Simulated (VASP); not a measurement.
Wanted: the native input for a VASP 6.6.1 run.

```
Task                   : single point
Functional             : PBE
Potentials or basis    : VASP PAW PBE potentials, release 64 (Zn, O, Cu)
Cutoff                 : 520 eV
k mesh                 : 1 × 1 × 1
Occupations            : fermi-dirac, width 0.01 eV
Spin                   : collinear spin
Fixed moment           : 1 μB
Dipole correction      : no
Further INCAR settings : LREAL = Auto; ALGO = Normal; EDIFF = 1e-06; NBANDS = 176
```

The structure of Zn16CuO16 (a cell with a defect) lies in POSCAR:

```
Zn16CuO16
1.0
    6.5598299800      0.0000000000      0.0000000000
   -3.2799149900      5.6809794100      0.0000000000
    0.0000000000      0.0000000000     10.5880969600
Zn O Cu
16 16 1
Direct
    0.3362176396      0.1516254395      0.2628624398
    0.2397541420      0.3911755068      0.0622727580
    0.3338250962      0.1692070910      0.7459085452
    0.1535901922      0.3214688645      0.5006996083
    0.3348920650      0.6845509760      0.2699674938
    0.1694553469      0.8327109920      0.0038256166
    0.3200171596      0.6470841971      0.7555706214
    0.1554683818      0.8247878864      0.5127443601
    0.8172499011      0.1551456072      0.2593654941
    0.6699530203      0.3279724966     -0.0032805706
    0.7827350552      0.1422207232      0.7094254075
    0.6583448503      0.3381286679      0.4929056675
    0.8304506672      0.6613107932      0.2447270751
    0.6494179034      0.8161171984      0.0031622302
    0.8304778493      0.6668744466      0.7542915436
    0.6568295840      0.8112275485      0.4976254959
    0.3216938564      0.1537451444      0.4474429180
    0.1666077892      0.3330981972      0.2344811357
    0.3036776878      0.1784512717      0.9477555823
    0.1377026676      0.3136246185      0.6919479513
    0.3197352291      0.6586563214      0.4526295913
    0.1665325681      0.8310908488      0.1882916267
    0.3136645165      0.6418745320      0.9467671139
    0.1682898603      0.8319306688      0.7015883051
    0.8136832458      0.1519922777      0.4472819826
    0.6597735842      0.3228911544      0.1819640496
    0.7040377765      0.0967049800      0.8964046170
    0.6527636687      0.3473893950      0.6780198583
    0.8362324163      0.6653451328      0.4293919877
    0.6560468424      0.8264743913      0.1884343341
    0.8361955709      0.6617445213      0.9426330376
    0.6442857380      0.8013396408      0.6821086006
    0.0062430354      0.1399003486     -0.1003101883
```

One way to write it, as run:

INCAR

```
  ALGO = Normal
  EDIFF = 1E-6
  ENCUT = 520
  GGA = PE
  GGA_COMPAT = F
  ISIF = 2
  ISMEAR = -1
  ISPIN = 2
  LASPH = T
  LCHARG = T
  LELF = T
  LMAXMIX = 4
  LORBIT = 11
  LREAL = Auto
  LVHAR = T
  LWAVE = F
  MAGMOM = 0 0.01 0.01 0 0 0.01 0.01 0 0.01 0 0.01 0 0 0.01 0 0 0.01 0.04 0.03 0.01 0.01 0.01 0.06 0.01 0.01 0 0.07 0.01 0.01 0.01 0 0.01 0.27
  NBANDS = 176
  NELM = 200
  NUPDOWN = 1.0
  PREC = Accurate
  SIGMA = 0.01
```

KPOINTS

```
k-points
0
Gamma
  1 1 1
```

Potentials or basis: VASP PAW PBE potentials, release 64 (Zn, O, Cu).

Run with:

```console
$ cat potpaw_PBE.64/Zn/POTCAR potpaw_PBE.64/O/POTCAR potpaw_PBE.64/Cu/POTCAR > POTCAR
$ mpirun -np 1 vasp_gam > vasp.out
```

Results of the run:

The pressure is 7.3 GPa, the largest force is 0.077 eV/Å and the net moment is 1.00 μB per cell. The site moments are Zn +0.01, +0.02 (each value once); O +0.01, +0.02, +0.03 (each value once); Cu +0.20 μB and the valence electrons inside the program's atomic spheres are Zn 10.81, 10.91, 10.78, 10.79, 10.83, 10.76, 10.80, 10.84, 10.85 (each value once); O 5.03, 5.02, 5.00, 5.04, 5.01 (each value once); Cu 10.05.

Caveat: the k points lie up to 1.11 Å⁻¹ apart, too coarse for converged energies, forces and pressures; the total moment is fixed, so each spin has its own Fermi level and the state may be an excited one.

Wall time 7.8 min on 1 thread of Oxide Virtual Turin-like Processor (shared host), peak memory 0.59 GiB.
